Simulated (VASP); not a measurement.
Here is a VASP 6.6.1 calculation.

The input INCAR:

```
  PREC = Accurate
  ENCUT = 520
  EDIFF = 1E-6
  ISMEAR = -1
  SIGMA = 0.01
  LREAL = Auto
  LASPH = T
  NELM = 120
  ALGO = Normal
  ISIF = 2
  LWAVE = F
  LCHARG = T
  GGA = PE
  LELF = T
  LVHAR = T
  NBANDS = 200
  NELECT = 348.0
  GGA_COMPAT = F
```

File KPOINTS:

```
Automatic mesh
0
Gamma
  2 2 2
  0.5 0.5 0.5
```

The input POSCAR:

```
HfGa15O24
1.0
    2.5289754451      1.4601046709      4.5413080054
   -5.0579508901      2.9202093417      9.0826160107
    0.0000000000     -5.8404185822      9.0826160433
Hf Ga O
1 15 24
Direct
    0.8563162266      0.4298171129      0.4291796282
    0.6544382961      0.3192800265      0.3143895973
    0.1475259698      0.0718555932      0.0709743298
    0.3595089652      0.1772626446      0.1759980026
    0.8614373607      0.4273085370      0.9278758055
    0.6482164289      0.3180702686      0.8287348153
    0.1530573116      0.0615109724      0.5766047030
    0.3624604738      0.1744263007      0.6791954478
    0.8612882638      0.9284046963      0.4270732713
    0.6391074314      0.8297780456      0.3217678809
    0.1525677850      0.5764819484      0.0616439431
    0.3553768653      0.6821865699      0.1751674305
    0.8550579940      0.9289834674      0.9287121439
    0.6437452917      0.8218253771      0.8223030870
    0.1240306350      0.5765362989      0.5757243661
    0.3510149512      0.6777261692      0.6797453202
    0.7517459663      0.2242139425      0.0268191509
    0.4477141599      0.0289222851      0.3741911282
    0.0545481698      0.3778492668      0.2176547767
    0.2695432396      0.2732579303      0.4717918339
    0.9531493227      0.1241359176      0.2754903581
    0.5502371010      0.4748239383      0.1246126461
    0.7601385021      0.2176997408      0.5266640810
    0.4501423352      0.0253604029      0.8752345411
    0.0595531057      0.3737332500      0.7215865313
    0.2519594681      0.2751615333      0.9740091228
    0.9513258788      0.1251752496      0.7744578600
    0.5461193573      0.4719670394      0.6343938808
    0.7512322802      0.7233909086      0.0267521898
    0.4362045286      0.5279094026      0.3766513998
    0.0542966142      0.8767287109      0.2239572964
    0.2519581234      0.7743666084      0.4742895656
    0.9454561869      0.6345738056      0.2720526487
    0.5550027343      0.9751846371      0.1242056168
    0.7424510052      0.7255135839      0.5263883292
    0.4540607657      0.5259010599      0.8727051749
    0.0518210573      0.8719596138      0.7263587472
    0.2511589149      0.7769988378      0.9725142866
    0.9452547564      0.6250141241      0.7766599268
    0.5547531289      0.9717286948      0.6249508562
```

Potentials or basis: VASP PAW PBE potentials, release 64 (Hf_pv, Ga_d, O).

Command:

```bash
$ cat potpaw_PBE.64/Hf_pv/POTCAR potpaw_PBE.64/Ga_d/POTCAR potpaw_PBE.64/O/POTCAR > POTCAR
$ mpirun -np 1 vasp_std > vasp.out
```

Problem. Estimate the largest force.

Solution. 0.212 eV/Å.

Forces in eV/Å, atoms in the order of the input:
```
Hf  -0.023 -0.014 -0.134
Ga  -0.010  0.000  0.013
Ga  -0.002  0.001 -0.011
Ga  -0.009  0.003  0.011
Ga  -0.003  0.002  0.011
Ga  -0.006  0.012 -0.020
Ga  -0.013  0.010 -0.007
Ga  -0.006  0.009  0.011
Ga  -0.001 -0.008  0.016
Ga   0.006 -0.006 -0.021
Ga   0.004 -0.008  0.003
Ga  -0.004 -0.002  0.015
Ga   0.002  0.001  0.016
Ga   0.007  0.005 -0.014
Ga   0.016  0.008 -0.009
Ga   0.003 -0.008  0.021
O    0.005  0.011  0.010
O   -0.016 -0.001  0.001
O   -0.035 -0.104  0.120
O   -0.153 -0.022 -0.072
O    0.010 -0.003 -0.006
O   -0.020 -0.002 -0.001
O   -0.076  0.120  0.109
O    0.011  0.002 -0.003
O   -0.012 -0.005 -0.004
O   -0.008  0.000  0.027
O    0.005  0.000 -0.002
O    0.113  0.160 -0.081
O   -0.014  0.012  0.004
O    0.126  0.006  0.110
O    0.010 -0.005 -0.001
O    0.008 -0.009  0.002
O    0.088 -0.155 -0.082
O    0.000 -0.009 -0.009
O   -0.008  0.010 -0.005
O    0.008  0.011 -0.002
O   -0.010 -0.005 -0.007
O    0.006 -0.013 -0.006
O   -0.011 -0.006 -0.002
O    0.014  0.000 -0.001
```

Caveat: the k points lie up to 0.58 Å⁻¹ apart; the cell carries a net charge on a neutralising background, which shifts energy and pressure.

Time and hardware: the PBE single point behind this (40 atoms in its input) took 37 min on one MPI rank of Intel Xeon 8259CL. The host was shared with other jobs.
